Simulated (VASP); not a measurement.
Crystal: ZnO.

```
CELL_PARAMETERS angstrom
3.23535 0.00000 0.00000
-1.61768 2.80190 0.00000
0.00000 0.00000 5.21091
ATOMIC_POSITIONS crystal
Zn 0.33333 0.66667 0.49966
Zn 0.66667 0.33333 0.99966
O 0.66667 0.33333 0.37935
O 0.33333 0.66667 0.87935
```

Base run:

- Program: VASP 6.6.1
- Functional: PBE
- Potentials or basis: VASP PAW PBE potentials, release 64 (Zn, O)
- Cutoff: 600 eV
- k mesh: 9 × 9 × 4
- Occupations: gaussian, width 0.01 eV
- Spin: no spin polarisation

Its results: band gap on the k mesh 0.79 eV; pressure 7.0 GPa.

Q: The run is repeated on the same cell with these changes: functional from PBE to r2SCAN; cutoff from 600 eV to 660 eV; k mesh from 9 × 9 × 4 to 6 × 6 × 2. What comes out?

A: Band gap on the k mesh 1.24 eV; pressure 0.5 GPa.

Several settings changed at once.

Caveats: some runs use coarse meshes; the cell stands under pressure (at least some runs); semilocal functionals underestimate gaps, and a narrow one can read as zero (at least some runs); the PAW data sets were made with another functional, which shifts forces and pressure a little (at least some runs).

Wall time of the runs with 4 atoms in the input: PBE single point, 53 s; r2SCAN single point, 1.9 min. They ran on one MPI rank of Intel Xeon 8481C. Launch command: `mpirun -np 1 vasp_std > vasp.out`. This isn't a like-for-like benchmark. The hosts were shared with other jobs, which can slow a run.
